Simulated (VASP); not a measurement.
# Mg (P6_3/mmc) in VASP: single point with PBE

Aim: the single point of Mg with PBE.

Everything below comes from runs of VASP 6.6.1. Logs are shortened: lines on timing, memory, paths and dates and some standing lists are left out, and cuts for length are marked.

## 1. The cell of the first run

The structure is hexagonal, space group P6_3/mmc (No. 194). Conventional cell: a = 3.196 Å, b = 3.196 Å, c = 5.186 Å, α = 90.00°, β = 90.00°, γ = 120.00°. Within 4.2 Å of Mg (site symmetry -6m2) lie 12 Mg at 3.18 to 3.20 Å.

## 2. Single point, PBE

Input file INCAR:

```
PREC = Accurate
ENCUT = 520
EDIFF = 1E-6
ISMEAR = 1
SIGMA = 0.1
LREAL = F
LASPH = T
NELM = 120
ALGO = Normal
ISIF = 2
LWAVE = F
LCHARG = T
GGA = PE
LELF = T
LVHAR = T
NBANDS = 18
GGA_COMPAT = F
```

Input file KPOINTS:

```
Automatic mesh
0
Gamma
  18 18 4
```

Input file POSCAR:

```
Mg
1.0
    3.1960131491      0.0000000000      0.0000000000
   -1.5980065745      2.7678285779      0.0000000000
    0.0000000000      0.0000000000     20.7439343415
Mg
8
Direct
    0.0000000000      0.0000000000      0.0000000000
    0.3333333333      0.6666666667      0.1250000000
    0.0000000000      0.0000000000      0.2500000000
    0.3333333333      0.6666666667      0.3750000000
    0.0000000000      0.0000000000      0.5000000000
    0.3333333333      0.6666666667      0.6250000000
    0.0000000000      0.0000000000      0.7500000000
    0.3333333333      0.6666666667      0.8750000000
```

Potentials or basis: VASP PAW PBE potentials, release 64 (Mg).

The run is started by

```sh
> cat potpaw_PBE.64/Mg/POTCAR > POTCAR
> mpirun -np 1 vasp_std > vasp.out
```

OUTCAR:

```text
PREC = Accurate
   ENCUT = 520
   EDIFF = 1E-6
   ISMEAR = 1
   LREAL = F
   LASPH = T
   NELM = 120
   ISIF = 2
   GGA = PE

 ion  position               nearest neighbor table
   1  0.000  0.000  0.000-   2 3.18   8 3.18   2 3.18   8 3.18   2 3.18   8 3.18
   2  0.333  0.667  0.125-   1 3.18   3 3.18   1 3.18   3 3.18   1 3.18   3 3.18
   3  0.000  0.000  0.250-   2 3.18   4 3.18   2 3.18   4 3.18   2 3.18   4 3.18
   4  0.333  0.667  0.375-   3 3.18   5 3.18   3 3.18   5 3.18   3 3.18   5 3.18
   5  0.000  0.000  0.500-   4 3.18   6 3.18   4 3.18   6 3.18   4 3.18   6 3.18
   6  0.333  0.667  0.625-   5 3.18   7 3.18   5 3.18   7 3.18   5 3.18   7 3.18
   7  0.000  0.000  0.750-   6 3.18   8 3.18   6 3.18   8 3.18   6 3.18   8 3.18
   8  0.333  0.667  0.875-   1 3.18   7 3.18   1 3.18   7 3.18   1 3.18   7 3.18
[... 7 lines left out ...]
 A1 = (   3.1960131491,   0.0000000000,   0.0000000000)
 A2 = (  -1.5980065745,   2.7678285779,   0.0000000000)
 A3 = (   0.0000000000,   0.0000000000,  20.7439343415)

Analysis of symmetry for initial positions (statically):
=====================================================================
 Subroutine PRICEL returns following result:

  LATTYP: Found a hexagonal cell.
 ALAT       =     3.1960131491
 C/A-ratio  =     1.6226415047

  Lattice vectors:

 A1 = (   3.1960131491,   0.0000000000,   0.0000000000)
 A2 = (  -1.5980065745,   2.7678285779,   0.0000000000)
 A3 = (   0.0000000000,   0.0000000000,   5.1859835854)

   4 primitive cells build up your supercell.

 Routine SETGRP: Setting up the symmetry group for a
 hexagonal supercell.

 Subroutine GETGRP returns: Found 24 space group operations
 (whereof 12 operations were pure point group operations)
 out of a pool of 24 trial point group operations.

The static configuration has the point symmetry D_3h.
 The point group associated with its full space group is D_6h.

Analysis of symmetry for dynamics (positions and initial velocities):
=====================================================================
 Subroutine PRICEL returns following result:

  LATTYP: Found a hexagonal cell.
 ALAT       =     3.1960131491
 C/A-ratio  =     1.6226415047

  Lattice vectors:

 A1 = (   3.1960131491,   0.0000000000,   0.0000000000)
 A2 = (  -1.5980065745,   2.7678285779,   0.0000000000)
 A3 = (   0.0000000000,   0.0000000000,   5.1859835854)

[... 115 lines left out ...]
   NFREE  =      0    steps in history (QN), initial steepest desc. (CG)
   ISIF   =      2    stress and relaxation
   ISYM   =      2    0-nonsym 1-usesym 2-fastsym
   POTIM  = 0.5000    time-step for ionic-motion
   TEBEG  =    0.0;   TEEND  =   0.0 temperature during run
   PSTRESS=    0.0 pullay stress
   NELECT =      16.0000    total number of electrons
   NUPDOWN=      -1.0000    fix difference up-down
   EMIN   =  10.00;   EMAX   =-10.00  energy-range for DOS
   EFERMI =   0.00;   METHOD = LEGACY
   ISMEAR =     1;   SIGMA  =   0.10  broadening in eV -4-tet -1-fermi 0-gaus
   EFERMI_NEDOS =   21; number of points for ismear=-14 and -15
   IALGO  =     38    algorithm
   IMIX   =      4    mixing-type and parameters
     AMIX     =   0.40;   BMIX     =  1.00
     AMIX_MAG =   1.60;   BMIX_MAG =  1.00
  volume/ion in A,a.u.               =      22.94       154.79
  Fermi-wavevector in a.u.,A,eV,Ry     =   0.725942  1.371831  7.170157  0.526992
  Thomas-Fermi vector in A             =   1.816790
   LORBIT       =      0    0 simple, 1 ext, 2 COOP (PROOUT), +10 PAW based schemes
   GGA     = PE    functional components
   LHFCALC =     F    Hartree Fock is set to
   AEXX    =    0.0000 exact exchange contribution
   IVDW    =     0    specifies the selected vdW correction
   LEPSILON=     F    determine dielectric tensor
   LRPA    =     F    only Hartree local field effects (RPA)
 non-spin polarized calculation
 Methfessel and Paxton  Order N= 1 SIGMA  =   0.10
  energy-cutoff  :      520.00
  volume of cell :      183.50
 maximum number of plane-waves:      4998
 NGX is ok and might be reduce to    24

 number of electron      16.0000000 magnetization

 Free energy of the ion-electron system (eV)
  ---------------------------------------------------
  ext. energy  EPLUGINS =         0.00000000
  ---------------------------------------------------
  free energy    TOTEN  =       -12.05178520 eV

  energy without entropy =      -12.05040671  energy(sigma->0) =      -12.05132570

 E-fermi :   2.6293     XC(G=0):  -8.4937

 val. band max:        2.6270111193   @ k =   0.2778   0.1667   0.5000
 cond. band min:       2.6297136502   @ k =   0.3333   0.1111   0.5000
 fundamental gap:      0.0027025309
 Fermi energy:         2.6293051328

 k-point     1 :       0.0000    0.0000    0.0000
  band No.  band energies     occupation
      1      -4.2974      2.00000
      2      -3.9471      2.00000
      3      -3.9471      2.00000
      4      -2.9041      2.00000
      5      -2.9041      2.00000
      6      -1.1911      2.00000
[... 481 lines left out ...]
      5       1.0015      2.00000
      6       1.7417      2.00000
[... 10 lines left out ...]
     17       6.6128      0.00000
     18       6.7283      0.00000

 [... further k-points ...]

------------------------ aborting loop because EDIFF is reached ----------------------------------------

  FORCE on cell =-STRESS in cart. coord.  units (eV):
  Direction    XX          YY          ZZ          XY          YZ          ZX
  --------------------------------------------------------------------------------------
  -------------------------------------------------------------------------------------
  Total       -0.0292165     -0.0292165     -0.3945598     -0.0000000      0.0000000     -0.0000000
  in kB       -0.2550935     -0.2550935     -3.4449626     -0.0000000      0.0000000     -0.0000000
  external PRESSURE =      -1.3183832 kB  Pullay stress =       0.0000000 kB

 VOLUME and BASIS-vectors are now :
 -----------------------------------------------------------------------------
  energy-cutoff  :      520.00
  volume of cell :      183.50
      direct lattice vectors                 reciprocal lattice vectors
     3.196013149  0.000000000  0.000000000     0.312889827  0.180647026  0.000000000
    -1.598006575  2.767828578  0.000000000     0.000000000  0.361294051  0.000000000
     0.000000000  0.000000000 20.743934342     0.000000000  0.000000000  0.048206863

 POSITION                                       TOTAL-FORCE (eV/Angst)
 -----------------------------------------------------------------------------------
      0.00000      0.00000      0.00000         0.000000      0.000000     -0.000000
     -0.00000      1.84522      2.59299         0.000000      0.000000      0.000000
      0.00000      0.00000      5.18598        -0.000000      0.000000      0.000000
     -0.00000      1.84522      7.77898         0.000000     -0.000000      0.000000
      0.00000      0.00000     10.37197         0.000000      0.000000      0.000000
     -0.00000      1.84522     12.96496        -0.000000     -0.000000     -0.000000
      0.00000      0.00000     15.55795         0.000000     -0.000000      0.000000
     -0.00000      1.84522     18.15094        -0.000000     -0.000000     -0.000000
 -----------------------------------------------------------------------------------
    total drift:                               -0.000000      0.000000      0.000000

  FREE ENERGIE OF THE ION-ELECTRON SYSTEM (eV)
  ---------------------------------------------------
  free  energy   TOTEN  =       -12.0517852030 eV

  energy  without entropy=      -12.0504067051  energy(sigma->0) =      -12.05132570
```

Run time: 2.8 min. Hardware: 1 thread of Intel Xeon (Emerald Rapids), shared host; peak memory 0.47 GiB.

Results:

```
Free energy            : -12.0518 eV
Pressure               : -0.1 GPa
Band gap on the k mesh : zero (bands 8 and 9 overlap by 2.22 eV)
```

Levels at points of the mesh, in eV from the Fermi level:
| k point | band 6 | band 7 | band 8 | band 9 | band 10 | band 11 |
| --- | --- | --- | --- | --- | --- | --- |
| (0.00, 0.00, 0.00) | -3.82 | -3.82 | -1.67 | -1.23 | 1.53 | 1.53 |
| (0.50, 0.00, 0.00) | -1.80 | -1.09 | -1.09 | -0.44 | -0.44 | 0.90 |
| (0.00, 0.00, 0.50) | -4.76 | -2.73 | -2.73 | -0.02 | -0.02 | 3.22 |
| (0.50, 0.00, 0.50) | -1.44 | -1.41 | -1.41 | 0.03 | 0.03 | 0.08 |
